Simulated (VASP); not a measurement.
# Sr (P6_3/mmc) in VASP: notebook

Runs on Sr. Level: PBEsol. Tasks: single point.

Everything below comes from runs of VASP 6.6.1. Logs are shortened: lines on timing, memory, paths and dates and some standing lists are left out, and cuts for length are marked.

### 1 The cell of the first run

Symmetry: P6_3/mmc, No. 194, hexagonal system. Conventional cell: a = 4.195 Å, b = 4.195 Å, c = 6.879 Å, α = 90.00°, β = 90.00°, γ = 120.00°. Within 5.5 Å of Sr (site symmetry -6m2) lie 12 Sr at 4.19 to 4.21 Å.

This isn't the form of Sr at room conditions, which is fcc.

### 2 Single point, PBEsol

Contents of INCAR:

```
ALGO = Fast ; EDIFF = 1E-7
ENCUT = 520 ; GGA = PS
ISIF = 2 ; ISMEAR = 0
LASPH = True ; LCHARG = False
LREAL = False ; LWAVE = False
NBANDS = 17 ; NELM = 100
PREC = Accurate ; SIGMA = 0.1
```

Contents of KPOINTS:

```
k-points
0
Gamma
  12 12 6
```

Contents of POSCAR:

```
Sr
1.0
    4.1945373091      0.0000000000      0.0000000000
   -2.0972686546      3.6325758668      0.0000000000
    0.0000000000      0.0000000000      6.8785252691
Sr
2
Direct
    0.3333333333      0.6666666667      0.2500000000
    0.6666666667      0.3333333333      0.7500000000
```

Potentials or basis: VASP PAW PBE potentials, release 64 (Sr_sv).

Started as:

```
$ cat potpaw_PBE.64/Sr_sv/POTCAR > POTCAR
$ mpirun -np 1 vasp_std > vasp.out
```

OUTCAR:

```text
EDIFF = 1E-7
   ENCUT = 520
   GGA = PS
   ISIF = 2
   ISMEAR = 0
   LASPH = True
   LREAL = False
   NELM = 100
   PREC = Accurate

 ion  position               nearest neighbor table
   1  0.333  0.667  0.250-   2 4.21   2 4.21   2 4.21   2 4.21   2 4.21   2 4.21
   2  0.667  0.333  0.750-   1 4.21   1 4.21   1 4.21   1 4.21   1 4.21   1 4.21

  LATTYP: Found a hexagonal cell.
 ALAT       =     4.1945373091
 C/A-ratio  =     1.6398770024

  Lattice vectors:

 A1 = (   4.1945373091,   0.0000000000,   0.0000000000)
 A2 = (  -2.0972686546,   3.6325758668,   0.0000000000)
 A3 = (   0.0000000000,   0.0000000000,   6.8785252691)

Analysis of symmetry for initial positions (statically):
=====================================================================
 Subroutine PRICEL returns:
 Original cell was already a primitive cell.

 Routine SETGRP: Setting up the symmetry group for a
 hexagonal supercell.

 Subroutine GETGRP returns: Found 24 space group operations
 (whereof 12 operations were pure point group operations)
 out of a pool of 24 trial point group operations.

The static configuration has the point symmetry D_3d.
 The point group associated with its full space group is D_6h.

Analysis of symmetry for dynamics (positions and initial velocities):
=====================================================================
 Subroutine PRICEL returns:
 Original cell was already a primitive cell.

 Routine SETGRP: Setting up the symmetry group for a
 hexagonal supercell.

 Subroutine GETGRP returns: Found 24 space group operations
 (whereof 12 operations were pure point group operations)
 out of a pool of 24 trial point group operations.

The dynamic configuration has the point symmetry D_3d.
 The point group associated with its full space group is D_6h.

 Subroutine INISYM returns: Found 24 space group operations
 (whereof 12 operations are pure point group operations),
 and found     1 'primitive' translations

----------------------------------------------------------------------------------------

                                     Primitive cell

  volume of cell :     104.8079

  direct lattice vectors                    reciprocal lattice vectors
     4.194537309  0.000000000  0.000000000     0.238405318  0.137643374  0.000000000
    -2.097268655  3.632575867  0.000000000     0.000000000  0.275286749  0.000000000
     0.000000000  0.000000000  6.878525269     0.000000000  0.000000000  0.145379999

[... 77 lines left out ...]
   ISPIN  =      1    spin polarized calculation?
   LNONCOLLINEAR =      F non collinear calculations
   LSORBIT =      F    spin-orbit coupling
   LASPH  =      T    aspherical Exc in radial PAW
   ENCUT  =  520.0 eV  38.22 Ry    6.18 a.u.   7.80  7.80 12.79*2*pi/ulx,y,z
   NELM   =    100;   NELMIN=  2; NELMDL= -5     # of ELM steps
   EDIFF  = 0.1E-06   stopping-criterion for ELM
   LREAL  =      F    real-space projection
   EDIFFG = 0.1E-05   stopping-criterion for IOM
   NSW    =      0    number of steps for IOM
   IBRION =     -1    ionic relax: 0-MD 1-quasi-New 2-CG
   NFREE  =      0    steps in history (QN), initial steepest desc. (CG)
   ISIF   =      2    stress and relaxation
   ISYM   =      2    0-nonsym 1-usesym 2-fastsym
   POTIM  = 0.5000    time-step for ionic-motion
   TEBEG  =    0.0;   TEEND  =   0.0 temperature during run
   PSTRESS=    0.0 pullay stress
   NELECT =      20.0000    total number of electrons
   NUPDOWN=      -1.0000    fix difference up-down
   EMIN   =  10.00;   EMAX   =-10.00  energy-range for DOS
   EFERMI =   0.00;   METHOD = LEGACY
   ISMEAR =     0;   SIGMA  =   0.10  broadening in eV -4-tet -1-fermi 0-gaus
   EFERMI_NEDOS =   21; number of points for ismear=-14 and -15
   IALGO  =     68    algorithm
   IMIX   =      4    mixing-type and parameters
     AMIX     =   0.40;   BMIX     =  1.00
     AMIX_MAG =   1.60;   BMIX_MAG =  1.00
  volume/ion in A,a.u.               =      52.40       353.64
  Fermi-wavevector in a.u.,A,eV,Ry     =   0.942512  1.781089 12.086443  0.888329
  Thomas-Fermi vector in A             =   2.070128
   LORBIT       =      0    0 simple, 1 ext, 2 COOP (PROOUT), +10 PAW based schemes
   GGA     = PS    functional components
   LHFCALC =     F    Hartree Fock is set to
   AEXX    =    0.0000 exact exchange contribution
   IVDW    =     0    specifies the selected vdW correction
   LEPSILON=     F    determine dielectric tensor
   LRPA    =     F    only Hartree local field effects (RPA)
 non-spin polarized calculation
 RMM-DIIS sequential band-by-band and
 Gauss-broadening in eV      SIGMA  =   0.10
  energy-cutoff  :      520.00
  volume of cell :      104.81
 maximum number of plane-waves:      2848
 NGX is ok and might be reduce to    32

 number of electron      20.0000000 magnetization

 Free energy of the ion-electron system (eV)
  ---------------------------------------------------
  ext. energy  EPLUGINS =         0.00000000
  ---------------------------------------------------
  free energy    TOTEN  =        -3.67576093 eV

  energy without entropy =       -3.66264197  energy(sigma->0) =       -3.66920145

 E-fermi :   1.6822     XC(G=0):  -7.5827

 val. band max:        1.6749195062   @ k =   0.3333  -0.0000   0.0000
 cond. band min:       1.6838809854   @ k =   0.4167   0.0000   0.0000
 fundamental gap:      0.0089614792
 Fermi energy:         1.6821683737

 k-point     1 :       0.0000    0.0000    0.0000
  band No.  band energies     occupation
      1     -34.7764      2.00000
      2     -34.7589      2.00000
      3     -16.9014      2.00000
      4     -16.7005      2.00000
      5     -16.7005      2.00000
      6     -16.6692      2.00000
[... 457 lines left out ...]
      4     -16.8189      2.00000
      5     -16.7988      2.00000
      6     -16.7383      2.00000
[... 9 lines left out ...]
     16       5.2939      0.00000
     17       5.3896      0.00000

 [... further k-points ...]
[... 5 lines left out ...]
  --------------------------------------------------------------------------------------
  -------------------------------------------------------------------------------------
  Total        0.0072959      0.0072959     -0.0017540     -0.0000000      0.0000000      0.0000000
  in kB        0.1115302      0.1115302     -0.0268128     -0.0000000      0.0000000      0.0000000
  external PRESSURE =       0.0654159 kB  Pullay stress =       0.0000000 kB

 VOLUME and BASIS-vectors are now :
 -----------------------------------------------------------------------------
  energy-cutoff  :      520.00
  volume of cell :      104.81
      direct lattice vectors                 reciprocal lattice vectors
     4.194537309  0.000000000  0.000000000     0.238405318  0.137643374  0.000000000
    -2.097268655  3.632575867  0.000000000     0.000000000  0.275286749  0.000000000
     0.000000000  0.000000000  6.878525269     0.000000000  0.000000000  0.145379999

 POSITION                                       TOTAL-FORCE (eV/Angst)
 -----------------------------------------------------------------------------------
     -0.00000      2.42172      1.71963         0.000000     -0.000000      0.000000
      2.09727      1.21086      5.15889        -0.000000      0.000000      0.000000
 -----------------------------------------------------------------------------------
    total drift:                               -0.000000      0.000000     -0.000000

  FREE ENERGIE OF THE ION-ELECTRON SYSTEM (eV)
  ---------------------------------------------------
  free  energy   TOTEN  =        -3.6757609342 eV

  energy  without entropy=       -3.6626419692  energy(sigma->0) =       -3.66920145
```

It took 92 s on 1 thread of AMD EPYC 9R45 (Zen 5), shared host; peak memory 0.26 GiB.

Results:

| Quantity | Value |
| --- | --- |
| Free energy | -3.6758 eV |
| Pressure | 0.0 GPa |
| Band gap on the k mesh | zero (bands 10 and 11 overlap by 0.23 eV) |

Caveat: the PAW data sets were made with another functional, which shifts forces and pressure a little.

### 3 Single point, PBEsol

Contents of INCAR:

```
PREC = Accurate
ENCUT = 520
EDIFF = 1E-6
ISMEAR = 0
SIGMA = 0.1
LREAL = F
LASPH = T
NELM = 100
ALGO = Fast
ISIF = 2
LWAVE = F
LCHARG = F
GGA = PS
ISYM = 0
NBANDS = 17
```

Contents of KPOINTS:

```
Automatic mesh
0
Gamma
  8 5 10
```

Contents of POSCAR:

```
Sr
1.0
    4.1945373091      0.0000000000      0.0000000000
    0.0000000000      6.8785252691      0.0000000000
    2.0972686546      0.0000000000      3.6325758668
Sr
2
Direct
    0.3333333333      0.7500000000      0.3333333333
    0.6666666667      0.2500000000      0.6666666667
```

Potentials or basis: VASP PAW PBE potentials, release 64 (Sr_sv).

Started as:

```
$ cat potpaw_PBE.64/Sr_sv/POTCAR > POTCAR
$ mpirun -np 1 vasp_std > vasp.out
```

Wall time 2.8 min (1 thread of AMD EPYC 9R45 (Zen 5), shared host); peak memory 0.41 GiB.

It converged, with:

```
Free energy            : -3.6759 eV
Pressure               : 0.0 GPa
Band gap on the k mesh : zero (bands 10 and 11 overlap by 0.16 eV)
```

Levels at points of the mesh, in eV from the Fermi level:
```csv
k point,band 7,band 8,band 9,band 10,band 11,band 12,band 13,band 14
"(0.00, 0.00, 0.00)",-18.35,-18.35,-3.76,-1.21,0.10,2.30,2.32,2.32
"(0.50, 0.00, 0.00)",-18.41,-18.39,-1.15,-0.54,0.01,0.21,1.33,1.93
"(0.00, 0.00, 0.50)",-18.41,-18.39,-1.15,-0.54,0.01,0.21,1.33,1.93
"(0.50, 0.00, 0.50)",-18.41,-18.39,-1.15,-0.54,0.01,0.21,1.33,1.93
```

Caveat: the PAW data sets were made with another functional, which shifts forces and pressure a little.
